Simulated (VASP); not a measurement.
# ZrTi2B3 in VASP: a series of runs

The runs below take ZrTi2B3 through relaxation of shape and atoms at fixed volume, single point, with PBE.

Everything below comes from runs of VASP 6.6.1. Logs are shortened: lines on timing, memory, paths and dates and some standing lists are left out, and cuts for length are marked.

## (1) The cell of the first run

It takes space group Amm2 (No. 38, orthorhombic). Conventional cell: a = 3.512 Å, b = 4.525 Å, c = 8.585 Å, α = 90.00°, β = 90.00°, γ = 90.00°. Within 3.1 Å of Zr (site symmetry mm2) lie 6 B at 2.38 to 2.50 Å and 6 Ti at 2.95 to 3.01 Å. Ti (site symmetry mm2) has 6 B at 2.09 to 2.25 Å and 3 Ti at 2.68 to 2.86 Å and 2 Zr at 2.95 Å within 3.0 Å. Ti (site symmetry mm2) has 6 B at 2.28 to 2.46 Å and 3 Ti at 2.68 to 2.86 Å and 4 Zr at 3.01 Å within 3.1 Å. B (site symmetry m) has 2 B at 1.77 to 1.97 Å and 4 Ti at 2.25 to 2.28 Å and 1 Zr at 2.38 Å within 2.4 Å. Within 2.6 Å of B (site symmetry mm2) lie 2 B at 1.97 Å and 4 Ti at 2.09 to 2.46 Å and 2 Zr at 2.40 Å.

## (2) Relaxation of shape and atoms at fixed volume, PBE (11.37 Å³/atom)

Contents of INCAR:

```
SYSTEM = ZrTi2B3
  PREC = Accurate
  ENCUT = 500
  EDIFF = 1E-7
  ISMEAR = 0
  SIGMA = 0.1
  LREAL = .FALSE.
  LASPH = .TRUE.
  NELM = 120
  ALGO = Normal
  ISIF = 4
  LWAVE = .FALSE.
  LCHARG = .FALSE.
  GGA = PE
  IBRION = 2
  NSW = 50
  EDIFFG = -0.01
  GGA_COMPAT = .FALSE.
  NELMIN = 4
```

Contents of KPOINTS:

```
regular mesh
0
G
  8 8 8
  0 0 0
```

Contents of POSCAR:

```
ZrTi2B3
1.0
    3.5121900894      0.0000000000      0.0000000000
    0.0000000000      2.2622731090      4.2922635299
    0.0000000000     -2.2622731090      4.2922635299
Zr Ti B
1 2 3
Direct
    0.5000000000      0.9628878801      0.9628878801
    0.0000000000      0.6874787132      0.6874787132
    0.0000000000      0.3546654576      0.3546654576
    0.5000000000      0.0236969661      0.4155031565
    0.5000000000      0.5561345206      0.5561345206
    0.5000000000      0.4155031565      0.0236969661
```

Potentials or basis: VASP PAW PBE potentials, release 64 (Zr_sv, Ti_sv, B).

Run with:

```console
cat potpaw_PBE.64/Zr_sv/POTCAR potpaw_PBE.64/Ti_sv/POTCAR potpaw_PBE.64/B/POTCAR > POTCAR
mpirun -np 1 vasp_std > vasp.out
```

OUTCAR:

```text
SYSTEM = ZrTi2B3
   PREC = Accurate
   ENCUT = 500
   EDIFF = 1E-7
   ISMEAR = 0
   LREAL = .FALSE.
   LASPH = .TRUE.
   NELM = 120
   ISIF = 4
   GGA = PE
   IBRION = 2
   NSW = 50
   EDIFFG = -0.01
   NELMIN = 4

 ion  position               nearest neighbor table
   1  0.500  0.963  0.963-   4 2.38   6 2.38   5 2.40   5 2.40   4 2.50   6 2.50   2 2.95   2 2.95
                             3 3.01   3 3.01   3 3.01   3 3.01
   2  0.000  0.687  0.687-   5 2.09   5 2.09   6 2.25   4 2.25   4 2.25   6 2.25   3 2.68   3 2.68
                             3 2.86   1 2.95   1 2.95
   3  0.000  0.355  0.355-   4 2.28   6 2.28   4 2.28   6 2.28   5 2.46   5 2.46   2 2.68   2 2.68
                             2 2.86   1 3.01   1 3.01   1 3.01   1 3.01
   4  0.500  0.024  0.416-   6 1.77   5 1.97   2 2.25   2 2.25   3 2.28   3 2.28   1 2.38   1 2.50

   5  0.500  0.556  0.556-   4 1.97   6 1.97   2 2.09   2 2.09   1 2.40   1 2.40   3 2.46   3 2.46

   6  0.500  0.416  0.024-   4 1.77   5 1.97   2 2.25   2 2.25   3 2.28   3 2.28   1 2.38   1 2.50

  LATTYP: Found a base centered orthorhombic cell.
 ALAT       =     4.5245462180
 B/A-ratio  =     1.8973233218
 C/A-ratio  =     0.7762524506

  Lattice vectors:

 A1 = (   0.0000000000,   2.2622731090,  -4.2922635299)
 A2 = (   0.0000000000,   2.2622731090,   4.2922635299)
 A3 = (   3.5121900894,   0.0000000000,   0.0000000000)

Analysis of symmetry for initial positions (statically):
=====================================================================
 Subroutine PRICEL returns:
 Original cell was already a primitive cell.

 Routine SETGRP: Setting up the symmetry group for a
 base centered orthorhombic supercell.

 Subroutine GETGRP returns: Found  4 space group operations
 (whereof  4 operations were pure point group operations)
 out of a pool of  8 trial point group operations.

The static configuration has the point symmetry C_2v.

Analysis of symmetry for dynamics (positions and initial velocities):
=====================================================================
 Subroutine PRICEL returns:
 Original cell was already a primitive cell.

 Routine SETGRP: Setting up the symmetry group for a
 base centered orthorhombic supercell.

 Subroutine GETGRP returns: Found  4 space group operations
 (whereof  4 operations were pure point group operations)
 out of a pool of  8 trial point group operations.

The dynamic configuration has the point symmetry C_2v.

 Subroutine INISYM returns: Found  4 space group operations
 (whereof  4 operations are pure point group operations),
 and found     1 'primitive' translations

----------------------------------------------------------------------------------------

                                     Primitive cell

  volume of cell :      68.2086

  direct lattice vectors                    reciprocal lattice vectors
     3.512190089  0.000000000  0.000000000     0.284722630  0.000000000  0.000000000
     0.000000000  2.262273109  4.292263530     0.000000000  0.221016639  0.116488654
     0.000000000 -2.262273109  4.292263530     0.000000000 -0.221016639  0.116488654

  length of vectors
     3.512190089  4.851948663  4.851948663     0.284722630  0.249835869  0.249835869

  position of ions in fractional coordinates (direct lattice)
     0.500000000  0.962887880  0.962887880
     0.000000000  0.687478713  0.687478713
     0.000000000  0.354665458  0.354665458
     0.500000000  0.023696966  0.415503157
     0.500000000  0.556134521  0.556134521
     0.500000000  0.415503157  0.023696966

  ion indices of the primitive-cell ions
   primitive index   ion index
                 1           1
                 2           2
                 3           3
                 4           4
                 5           5
                 6           6

----------------------------------------------------------------------------------------

 KPOINTS: regular mesh

Automatic generation of k-mesh.
 Grid dimensions read from file:
 generate k-points for:    8    8    8

 Generating k-lattice:

[... 43 lines left out ...]
      direct lattice vectors                 reciprocal lattice vectors
     3.512190089  0.000000000  0.000000000     0.284722630  0.000000000  0.000000000
     0.000000000  2.262273109  4.292263530     0.000000000  0.221016639  0.116488654
     0.000000000 -2.262273109  4.292263530     0.000000000 -0.221016639  0.116488654
[... 81 lines left out ...]
 POSITION                                       TOTAL-FORCE (eV/Angst)
 -----------------------------------------------------------------------------------
      1.75395      0.00000      8.26364         0.000000      0.000000      0.008932
      0.00000      0.00000      5.90130         0.000000      0.000000      0.028988
      0.00000      0.00000      3.04974         0.000000      0.000000     -0.016282
      1.75395     -0.88954      1.88386         0.000000      0.030852      0.009654
      1.75395      0.00000      4.76840         0.000000      0.000000     -0.040946
      1.75395      0.88954      1.88386         0.000000     -0.030852      0.009654
 -----------------------------------------------------------------------------------
    total drift:                               -0.000000     -0.000000      0.000002

  FREE ENERGIE OF THE ION-ELECTRON SYSTEM (eV)
  ---------------------------------------------------
  free  energy   TOTEN  =       -46.6167917893 eV

  energy  without entropy=      -46.6033378252  energy(sigma->0) =      -46.61006481

--------------------------------------- Ionic step        4  -------------------------------------------

 number of electron      45.0000004 magnetization

 Free energy of the ion-electron system (eV)
  ---------------------------------------------------
  ext. energy  EPLUGINS =         0.00000000
  ---------------------------------------------------
  free energy    TOTEN  =       -46.61692485 eV

  energy without entropy =      -46.60344317  energy(sigma->0) =      -46.61018401

 E-fermi :   9.1302     XC(G=0): -12.2050

 val. band max:        9.1279829794   @ k =   0.1250  -0.2500   0.1250
 cond. band min:       9.1488071090   @ k =   0.1250  -0.3750   0.3750
 fundamental gap:      0.0208241296
 Fermi energy:         9.1301789494

 k-point     1 :       0.0000    0.0000    0.0000
  band No.  band energies     occupation
      1     -46.9716      2.00000
      2     -46.7468      2.00000
      3     -38.9410      2.00000
      4     -23.3983      2.00000
      5     -23.3507      2.00000
      6     -23.3305      2.00000
[... 19 lines left out ...]
     26      11.0385      0.00000
     27      11.3129      0.00000
[... 667 lines left out ...]
      5     -23.3840      2.00000
      6     -23.3328      2.00000
[... 19 lines left out ...]
     26      11.1732      0.00000
     27      11.4635      0.00000

 [... further k-points ...]
[... 5 lines left out ...]
  --------------------------------------------------------------------------------------
  -------------------------------------------------------------------------------------
  Total        8.0895230      8.1659581      8.1317859      0.0000000      0.0000000      0.0000000
  in kB      190.0177086    191.8131195    191.0104380      0.0000000      0.0000000      0.0000000
  external PRESSURE =     190.9470887 kB  Pullay stress =       0.0000000 kB

 VOLUME and BASIS-vectors are now :
 -----------------------------------------------------------------------------
  energy-cutoff  :      500.00
  volume of cell :       68.21
      direct lattice vectors                 reciprocal lattice vectors
     3.506551692  0.000000000  0.000000000     0.285180453  0.000000000  0.000000000
     0.000000000  2.265976227  4.292139512     0.000000000  0.220655448  0.116492020
     0.000000000 -2.265976227  4.292139512     0.000000000 -0.220655448  0.116492020

 POSITION                                       TOTAL-FORCE (eV/Angst)
 -----------------------------------------------------------------------------------
      1.75328      0.00000      8.26568         0.000000      0.000000     -0.000701
      0.00000      0.00000      5.90408         0.000000      0.000000     -0.009937
      0.00000      0.00000      3.05050         0.000000      0.000000     -0.008072
      1.75328     -0.88848      1.88458         0.000000      0.004602      0.007175
      1.75328      0.00000      4.76656         0.000000      0.000000      0.004360
      1.75328      0.88848      1.88458         0.000000     -0.004602      0.007175
 -----------------------------------------------------------------------------------
    total drift:                                0.000000     -0.000000      0.000054

  FREE ENERGIE OF THE ION-ELECTRON SYSTEM (eV)
  ---------------------------------------------------
  free  energy   TOTEN  =       -46.6169248508 eV

  energy  without entropy=      -46.6034431686  energy(sigma->0) =      -46.61018401

 reached required accuracy - stopping structural energy minimisation
```

Wall time 5.6 min (1 thread of Oxide Virtual Turin-like, shared host); peak memory 0.29 GiB.

What came out:

| Property | Result |
| --- | --- |
| Free energy | -46.6169 eV |
| Energy gained by relaxing | 0.2 meV/atom |
| Ionic steps | 4 |
| Pressure after relaxing | 19.1 GPa |
| Largest force after relaxing | 0.010 eV/Å |
| Band gap on the k mesh | zero (an odd number of electrons rules out a gap without spin polarisation) |

Forces in eV/Å, atoms in the order of the input:
```
Zr   0.000  0.000 -0.001
Ti   0.000  0.000 -0.010
Ti   0.000  0.000 -0.008
B    0.000  0.005  0.007
B    0.000  0.000  0.004
B    0.000 -0.005  0.007
```

Step by step:
```
step  energy change (eV)  largest force (eV/Å)  pressure (GPa)  volume (Å³)
   1              0.0000                0.1050           19.22        68.21
   2             -0.0008                0.0465           19.13        68.21
   3             -0.0008                0.0409           19.12        68.21
   4             -0.0009                0.0099           19.09        68.21
```

Final structure:
```cif
data_structure
_symmetry_space_group_name_H-M 'P 1'
_symmetry_Int_Tables_number 1
_cell_length_a 3.5066
_cell_length_b 4.8536
_cell_length_c 4.8536
_cell_angle_alpha 55.662
_cell_angle_beta 90.000
_cell_angle_gamma 90.000
_cell_volume 68.21
loop_
_atom_site_label
_atom_site_type_symbol
_atom_site_fract_x
_atom_site_fract_y
_atom_site_fract_z
_atom_site_occupancy
Zr1 Zr 0.50000 0.96289 0.96289 1
Ti1 Ti 0.00000 0.68778 0.68778 1
Ti2 Ti 0.00000 0.35536 0.35536 1
B1 B 0.50000 0.02349 0.41559 1
B2 B 0.50000 0.55527 0.55527 1
B3 B 0.50000 0.41559 0.02349 1
```

Levels at points of the mesh, in eV from the Fermi level:
```csv
k point,band 20,band 21,band 22,band 23,band 24,band 25,band 26,band 27
"(0.00, 0.00, 0.00)",-1.41,-1.28,-1.19,0.89,1.47,1.54,1.91,2.18
"(0.50, 0.00, 0.00)",-1.38,-1.15,-0.83,-0.29,0.93,1.76,2.81,2.81
"(0.00, 0.50, 0.00)",-1.47,-1.07,-0.56,-0.29,0.30,2.05,2.18,3.23
"(0.50, 0.50, 0.00)",-1.54,-0.60,-0.47,0.21,0.46,1.46,2.02,2.33
"(0.00, 0.50, 0.50)",-1.82,-1.46,-0.93,-0.02,1.04,1.65,2.07,2.85
"(0.50, 0.50, 0.50)",-1.74,-0.77,-0.73,-0.44,1.50,1.62,2.34,2.46
```

Caveat: an odd number of electrons without spin polarisation forces a metal; a magnetic or distorted state may lie lower.

## (3) Relaxation of shape and atoms at fixed volume, PBE (11.74 Å³/atom)

This run uses another cell than the first one, of 11.74 Å³/atom.

Contents of INCAR:

```
PREC = Accurate ; ENCUT = 500
EDIFF = 1E-7 ; ISMEAR = 0
SIGMA = 0.1 ; LREAL = F
LASPH = T ; NELM = 120
ALGO = Normal ; ISIF = 4
LWAVE = F ; LCHARG = F
GGA = PE ; IBRION = 2
NSW = 50 ; EDIFFG = -0.01
GGA_COMPAT = F ; NELMIN = 4
```

Contents of KPOINTS:

```
regular mesh
0
Gamma
  8 8 8
```

Contents of POSCAR:

```
ZrTi2B3
1.0
    3.5568945408      0.0000000000      0.0000000000
    0.0000000000      2.2820645428      4.3400723933
    0.0000000000     -2.2820645428      4.3400723933
Zr Ti B
1 2 3
Direct
    0.5000000000      0.9627125146      0.9627125146
    0.0000000000      0.6874071341      0.6874071341
    0.0000000000      0.3540884187      0.3540884187
    0.5000000000      0.0237320678      0.4151337856
    0.5000000000      0.5572927733      0.5572927733
    0.5000000000      0.4151337856      0.0237320678
```

Potentials or basis: VASP PAW PBE potentials, release 64 (Zr_sv, Ti_sv, B).

Run with:

```console
cat potpaw_PBE.64/Zr_sv/POTCAR potpaw_PBE.64/Ti_sv/POTCAR potpaw_PBE.64/B/POTCAR > POTCAR
mpirun -np 1 vasp_std > vasp.out
```

Run time: 8.7 min. Hardware: 1 thread of Oxide Virtual Turin-like, shared host; peak memory 0.29 GiB.

It converged, with:

```
Free energy                  : -46.8338 eV
Energy gained by relaxing    : 0.2 meV/atom
Ionic steps                  : 6
Pressure after relaxing      : 11.8 GPa
Largest force after relaxing : 0.003 eV/Å
Band gap on the k mesh       : zero (an odd number of electrons rules out a gap without spin polarisation)
```

Forces in eV/Å, atoms in the order of the input:
```
Zr   0.000  0.000  0.003
Ti   0.000  0.000 -0.003
Ti   0.000  0.000 -0.003
B    0.000 -0.002  0.003
B    0.000  0.000 -0.003
B    0.000  0.002  0.003
```

The path:
```csv
step,energy change (eV),largest force (eV/Å),pressure (GPa),volume (Å³)
1,0.0000,0.1030,11.92,70.46
2,-0.0008,0.0522,11.83,70.46
3,-0.0008,0.0434,11.81,70.46
4,-0.0010,0.0104,11.78,70.46
5,-0.0010,0.0141,11.78,70.46
6,-0.0010,0.0035,11.78,70.46
```

Final structure:
```yaml
crystal:
  lattice:
    - [3.55003, 0.00000, 0.00000]
    - [0.00000, 2.28670, 4.33964]
    - [0.00000, -2.28670, 4.33964]
  atoms:
    - { symbol: Zr, position: [0.50000, 0.96273, 0.96273] }
    - { symbol: Ti, position: [0.00000, 0.68762, 0.68762] }
    - { symbol: Ti, position: [0.00000, 0.35478, 0.35478] }
    - { symbol: B, position: [0.50000, 0.02369, 0.41528] }
    - { symbol: B, position: [0.50000, 0.55626, 0.55626] }
    - { symbol: B, position: [0.50000, 0.41528, 0.02369] }
```

Levels at points of the mesh, in eV from the Fermi level:
```
           k point  band 21  band 22  band 23  band 24  band 25  band 26
(0.00, 0.00, 0.00)    -1.23    -1.22     0.88     1.43     1.47     1.83
(0.50, 0.00, 0.00)    -1.09    -0.84    -0.31     0.87     1.70     2.68
(0.00, 0.50, 0.00)    -1.03    -0.57    -0.27     0.30     1.99     2.09
(0.50, 0.50, 0.00)    -0.57    -0.44     0.16     0.48     1.38     1.96
(0.00, 0.50, 0.50)    -1.42    -0.91    -0.02     1.00     1.60     2.00
(0.50, 0.50, 0.50)    -0.75    -0.74    -0.43     1.45     1.53     2.23
```

Caveat: an odd number of electrons without spin polarisation forces a metal; a magnetic or distorted state may lie lower.

## (4) Single point, PBE

Contents of INCAR:

```
SYSTEM = ZrTi2B3
PREC = Accurate
ENCUT = 500
EDIFF = 1E-6
ISMEAR = 0
SIGMA = 0.2
LREAL = .FALSE.
LASPH = .TRUE.
NELM = 120
ALGO = Normal
ISIF = 2
LWAVE = .FALSE.
LCHARG = .FALSE.
GGA = PE
NBANDS = 57
GGA_COMPAT = .FALSE.
```

Contents of KPOINTS:

```
regular mesh
0
G
  6 4 4
  0 0 0
```

Contents of POSCAR:

```
ZrTi2B3
1.0
    3.6377422825     -0.0000896769      0.0000520032
   -0.0001355632      2.3246740688     -4.4343278064
   -0.0001565613      6.9718970173      4.4331100091
Zr Ti B
2 4 6
Direct
    0.4999806600      0.5561256048      0.4813435375
    0.4999590420      0.0561103353      0.9813467552
    0.0000246560      0.9692764033      0.3436415347
   -0.0000096100      0.4692758409      0.8436313420
   -0.0000332464      0.4697813436      0.1766610607
   -0.0000149196      0.9697768894      0.6766742768
    0.5000095246      0.5732919512      0.0118945718
    0.5000367211      0.0733010554      0.5118965958
    0.5000169878      0.1624829025      0.2792463614
    0.4999827373      0.6624793306      0.7792214848
    0.5000223318      0.7684822410      0.2074020545
    0.5000251152      0.2685160201      0.7074071190
```

Run with:

```console
cat potpaw_PBE.64/Zr_sv/POTCAR potpaw_PBE.64/Ti_sv/POTCAR potpaw_PBE.64/B/POTCAR > POTCAR
mpirun -np 1 vasp_std > vasp.out
```

It took 15 min on 1 thread of Oxide Virtual Turin-like, shared host; peak memory 0.43 GiB.

Results (log left out):

```
Free energy            : -94.0344 eV
Pressure               : 0.0 GPa
Largest force          : 0.010 eV/Å
Band gap on the k mesh : zero (bands 45 and 46 overlap by 0.60 eV)
```

Forces in eV/Å, atoms in the order of the input:
```
Zr   0.000  0.003 -0.009
Zr   0.001  0.003 -0.009
Ti  -0.001  0.000  0.008
Ti   0.000  0.001  0.008
Ti   0.002 -0.003  0.007
Ti   0.001 -0.003  0.005
B   -0.001  0.000 -0.001
B   -0.001  0.001 -0.001
B    0.000 -0.002  0.000
B    0.001  0.000  0.000
B   -0.001  0.001 -0.005
B   -0.001 -0.001 -0.004
```

Levels at points of the mesh, in eV from the Fermi level:
```csv
k point,band 43,band 44,band 45,band 46,band 47,band 48
"(0.00, 0.00, 0.00)",-0.98,-0.60,-0.24,0.28,0.82,1.32
"(0.50, 0.00, 0.00)",-0.54,-0.40,-0.35,0.05,0.50,0.74
"(0.00, 0.50, 0.00)",-0.81,-0.81,-0.15,-0.15,0.93,0.93
"(0.50, 0.50, 0.00)",-0.60,-0.60,0.08,0.08,1.15,1.15
"(0.00, 0.00, 0.50)",-0.50,-0.50,0.19,0.19,1.13,1.13
"(0.50, 0.00, 0.50)",-0.62,-0.62,-0.35,-0.35,0.95,0.95
"(0.00, 0.50, 0.50)",-0.89,-0.60,-0.24,-0.03,0.29,0.91
"(0.50, 0.50, 0.50)",-0.54,-0.42,-0.40,0.05,0.50,1.22
```

## (5) The runs side by side

```csv
task,cell,k mesh,smearing,gap on the mesh (eV),pressure (GPa),largest force (eV/Å)
relaxation of shape and atoms at fixed volume,"relaxed from a = 3.512, b = 4.852, c = 4.852 Å, angles 55.6, 90.0, 90.0°, 6 atoms, atomic positions A",8 × 8 × 8,gaussian 0.1 eV,none,19.1,0.01
relaxation of shape and atoms at fixed volume,"relaxed from a = 3.557, b = 4.903, c = 4.903 Å, angles 55.5, 90.0, 90.0°, 6 atoms, atomic positions B",8 × 8 × 8,gaussian 0.1 eV,none,11.8,-
single point,"a = 3.638, b = 5.007, c = 8.262 Å, angles 94.8, 90.0, 90.0°, 12 atoms, atomic positions C",6 × 4 × 4,gaussian 0.2 eV,none,0.0,0.01
```

Alike in all rows: level PBE; potentials or basis VASP PAW PBE potentials, release 64 (Zr_sv, Ti_sv, B); no spin polarisation; cutoff (eV) 500.

Caveats: an odd number of electrons without spin polarisation forces a metal (at least some runs); a magnetic or distorted state may lie lower (at least some runs).

Total energies depend on the potentials used, so only differences within one code and one set of settings carry meaning.

The gap in the log of VASP goes by the Fermi energy; the results here count the filled bands.